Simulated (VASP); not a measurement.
# WSe2 in VASP: single point with PBEsol+D3(BJ)

Aim: the single point of WSe2 with PBEsol+D3(BJ).

Everything below comes from runs of VASP 6.6.1. Logs are shortened: lines on timing, memory, paths and dates and some standing lists are left out, and cuts for length are marked.

**1. The cell of the first run**

The cell holds a slab with vacuum, 3 atoms: a = 3.292 Å, b = 3.292 Å, c = 25.040 Å, α = 90.00°, β = 90.00°, γ = 120.00°.

**2. Single point, PBEsol+D3(BJ)**

File INCAR:

```
SYSTEM = WSe2
ALGO = Normal
DIPOL = 0.5 0.5 0.361
EDIFF = 1E-6
ENCUT = 400
GGA = PS
GGA_COMPAT = .False.
IDIPOL = 3
ISIF = 2
ISMEAR = 0
IVDW = 12
LASPH = .True.
LCHARG = .False.
LDIPOL = .True.
LREAL = .False.
LWAVE = .False.
NBANDS = 20
NELM = 120
NELMDL = -8
PREC = Accurate
SIGMA = 0.04
```

File KPOINTS:

```
k-points
0
Gamma
  12 12 1
  0 0 0
```

File POSCAR:

```
WSe2
1.0
    3.2924392229      0.0000000000      0.0000000000
   -1.6462196114      2.8513360074      0.0000000000
    0.0000000000      0.0000000000     25.0400000000
Se W
2 1
Direct
    0.6666666667      0.3333333333      0.2947147064
    0.6666666667      0.3333333333      0.4272524282
    0.3333333333      0.6666666667      0.3610196129
```

Potentials or basis: VASP PAW PBE potentials, release 64 (Se, W_sv).

The run is started by

```bash
$ cat potpaw_PBE.64/Se/POTCAR potpaw_PBE.64/W_sv/POTCAR > POTCAR
$ mpirun -np 1 vasp_std > vasp.out
```

OUTCAR:

```text
SYSTEM = WSe2
   EDIFF = 1E-6
   ENCUT = 400
   GGA = PS
   ISIF = 2
   ISMEAR = 0
   IVDW = 12
   LASPH = .True.
   LREAL = .False.
   NELM = 120
   NELMDL = -8
   PREC = Accurate
 IVDW          = 12

 ion  position               nearest neighbor table
   1  0.667  0.333  0.295-   3 2.52   3 2.52   3 2.52
   2  0.667  0.333  0.427-   3 2.52   3 2.52   3 2.52
   3  0.333  0.667  0.361-   2 2.52   2 2.52   2 2.52   1 2.52   1 2.52   1 2.52

  LATTYP: Found a hexagonal cell.
 ALAT       =     3.2924392229
 C/A-ratio  =     7.6053036381

  Lattice vectors:

 A1 = (   3.2924392229,   0.0000000000,   0.0000000000)
 A2 = (  -1.6462196114,   2.8513360074,   0.0000000000)
 A3 = (   0.0000000000,   0.0000000000,  25.0400000000)

Analysis of symmetry for initial positions (statically):
=====================================================================
 Subroutine PRICEL returns:
 Original cell was already a primitive cell.

 Routine SETGRP: Setting up the symmetry group for a
 hexagonal supercell.

 Subroutine GETGRP returns: Found  6 space group operations
 (whereof  6 operations were pure point group operations)
 out of a pool of 24 trial point group operations.

The static configuration has the point symmetry C_3v.

Analysis of symmetry for dynamics (positions and initial velocities):
=====================================================================
 Subroutine PRICEL returns:
 Original cell was already a primitive cell.

 Routine SETGRP: Setting up the symmetry group for a
 hexagonal supercell.

 Subroutine GETGRP returns: Found  6 space group operations
 (whereof  6 operations were pure point group operations)
 out of a pool of 24 trial point group operations.

The dynamic configuration has the point symmetry C_3v.

 Subroutine INISYM returns: Found  6 space group operations
 (whereof  6 operations are pure point group operations),
 and found     1 'primitive' translations

----------------------------------------------------------------------------------------

                                     Primitive cell

  volume of cell :     235.0718

  direct lattice vectors                    reciprocal lattice vectors
     3.292439223  0.000000000  0.000000000     0.303726184  0.175356394  0.000000000
    -1.646219611  2.851336007  0.000000000     0.000000000  0.350712788  0.000000000
     0.000000000  0.000000000 25.040000000     0.000000000  0.000000000  0.039936102

[... 83 lines left out ...]
   IBRION =     -1    ionic relax: 0-MD 1-quasi-New 2-CG
   NFREE  =      0    steps in history (QN), initial steepest desc. (CG)
   ISIF   =      2    stress and relaxation
   ISYM   =      2    0-nonsym 1-usesym 2-fastsym
   POTIM  = 0.5000    time-step for ionic-motion
   TEBEG  =    0.0;   TEEND  =   0.0 temperature during run
   PSTRESS=    0.0 pullay stress
   NELECT =      26.0000    total number of electrons
   NUPDOWN=      -1.0000    fix difference up-down
   EMIN   =  10.00;   EMAX   =-10.00  energy-range for DOS
   EFERMI =   0.00;   METHOD = LEGACY
   ISMEAR =     0;   SIGMA  =   0.04  broadening in eV -4-tet -1-fermi 0-gaus
   EFERMI_NEDOS =   21; number of points for ismear=-14 and -15
   IALGO  =     38    algorithm
   IMIX   =      4    mixing-type and parameters
     AMIX     =   0.40;   BMIX     =  1.00
     AMIX_MAG =   1.60;   BMIX_MAG =  1.00
  volume/ion in A,a.u.               =      78.36       528.78
  Fermi-wavevector in a.u.,A,eV,Ry     =   0.785837  1.485017  8.402138  0.617540
  Thomas-Fermi vector in A             =   1.890254
   LORBIT       =      0    0 simple, 1 ext, 2 COOP (PROOUT), +10 PAW based schemes
   GGA     = PS    functional components
   LHFCALC =     F    Hartree Fock is set to
   AEXX    =    0.0000 exact exchange contribution
   IVDW    =    12    specifies the selected vdW correction
   LEPSILON=     F    determine dielectric tensor
   LRPA    =     F    only Hartree local field effects (RPA)
 non-spin polarized calculation
 Gauss-broadening in eV      SIGMA  =   0.04
  energy-cutoff  :      400.00
  volume of cell :      235.07
 maximum number of plane-waves:      4317
 NGX is ok and might be reduce to    24
   NGX = 11   NGY = 11   NGZ = 81

 dipolmoment           0.000000      0.000000     -0.000000 electrons x Angstroem

 number of electron      25.9999996 magnetization

 dipolmoment           0.000000      0.000000      0.000088 electrons x Angstroem

 Free energy of the ion-electron system (eV)
  ---------------------------------------------------
  ext. energy  EPLUGINS =         0.00000000
  ---------------------------------------------------
  free energy    TOTEN  =       -23.23002261 eV

  energy without entropy =      -23.23002261  energy(sigma->0) =      -23.23002261

 E-fermi :  -2.1297     XC(G=0):  -3.2149

 val. band max:       -2.3346567945   @ k =   0.3333   0.3333   0.0000
 cond. band min:      -0.7466449096   @ k =   0.3333   0.3333   0.0000
 fundamental gap:      1.5880118849
 Fermi energy:        -2.1297145824

 k-point     1 :       0.0000    0.0000    0.0000
  band No.  band energies     occupation
      1     -76.2914      2.00000
      2     -40.5423      2.00000
      3     -40.4159      2.00000
      4     -40.4159      2.00000
      5     -17.1828      2.00000
      6     -15.8545      2.00000
[... 426 lines left out ...]
     19       4.1362      0.00000
     20       6.3937      0.00000

------------------------ aborting loop because EDIFF is reached ----------------------------------------

 vacuum level on the upper side and lower side of the slab       (xc-potential included)        -0.006        -0.008

 Edisp (eV)   -0.85057

 E8    (eV) :    -0.5932

  FORCE on cell =-STRESS in cart. coord.  units (eV):
  Direction    XX          YY          ZZ          XY          YZ          ZX
  --------------------------------------------------------------------------------------
  -------------------------------------------------------------------------------------
  Total      -1.23059    -1.23059     0.26265    -0.00000     0.00000     0.00000
  in kB      -8.38735    -8.38735     1.79012    -0.00000     0.00000     0.00000
  external pressure =       -4.99 kB  Pullay stress =        0.00 kB

 VOLUME and BASIS-vectors are now :
 -----------------------------------------------------------------------------
  energy-cutoff  :      400.00
  volume of cell :      235.07
      direct lattice vectors                 reciprocal lattice vectors
     3.292439223  0.000000000  0.000000000     0.303726184  0.175356394  0.000000000
    -1.646219611  2.851336007  0.000000000     0.000000000  0.350712788  0.000000000
     0.000000000  0.000000000 25.040000000     0.000000000  0.000000000  0.039936102

 POSITION                                       TOTAL-FORCE (eV/Angst)
 -----------------------------------------------------------------------------------
      1.64622      0.95045      7.37966        -0.000000      0.000000     -0.075173
      1.64622      0.95045     10.69840         0.000000      0.000000      0.102000
     -0.00000      1.90089      9.03993         0.000000     -0.000000     -0.026828
 -----------------------------------------------------------------------------------
    total drift:                                0.000000     -0.000000      0.000243

  FREE ENERGIE OF THE ION-ELECTRON SYSTEM (eV)
  ---------------------------------------------------
  free  energy   TOTEN  =       -24.0805970413 eV

  energy  without entropy=      -24.0805970413  energy(sigma->0) =      -24.08059704

 vacuum level on the upper side and lower side of the slab         2.832         2.831
```

OSZICAR:

```text
N       E                     dE             d eps       ncg     rms          rms(c)
DAV:   1     0.154930477985E+03    0.15493E+03   -0.11908E+04   912   0.822E+02
DAV:   2    -0.108644616530E+02   -0.16579E+03   -0.16239E+03  1064   0.207E+02
DAV:   3    -0.240449517738E+02   -0.13180E+02   -0.13110E+02  1056   0.586E+01
[... 17 lines left out ...]
DAV:  21    -0.232300072158E+02   -0.34108E-04   -0.13926E-06   788   0.308E-03    0.178E-03
DAV:  22    -0.232300131677E+02   -0.59519E-05   -0.99674E-08   732   0.120E-03    0.763E-04
DAV:  23    -0.232300201729E+02   -0.70053E-05   -0.22546E-07   668   0.115E-03    0.458E-04
DAV:  24    -0.232300222306E+02   -0.20577E-05   -0.69373E-08   708   0.644E-04    0.115E-04
DAV:  25    -0.232300226063E+02   -0.37563E-06   -0.59564E-09   556   0.203E-04
   1 F= -.24080597E+02 E0= -.24080597E+02  d E =-.124614E-14
```

Run time: 98 s. Hardware: 1 thread of Intel Xeon Platinum 8375C at 2.90GHz (Ice Lake), shared host; peak memory 0.32 GiB.

What came out:

```
Free energy                : -24.0806 eV
Largest force              : 0.102 eV/Å
Band gap on the k mesh     : 1.59 eV
Dispersion energy per atom : -0.284 eV
```

Forces in eV/Å, atoms in the order of the input:
```
Se   0.000  0.000 -0.075
Se   0.000  0.000  0.102
W    0.000  0.000 -0.027
```

Caveat: the PAW data sets were made with another functional, which shifts forces and pressure a little; spin-orbit coupling is left out, which moves the levels of the heavy elements.
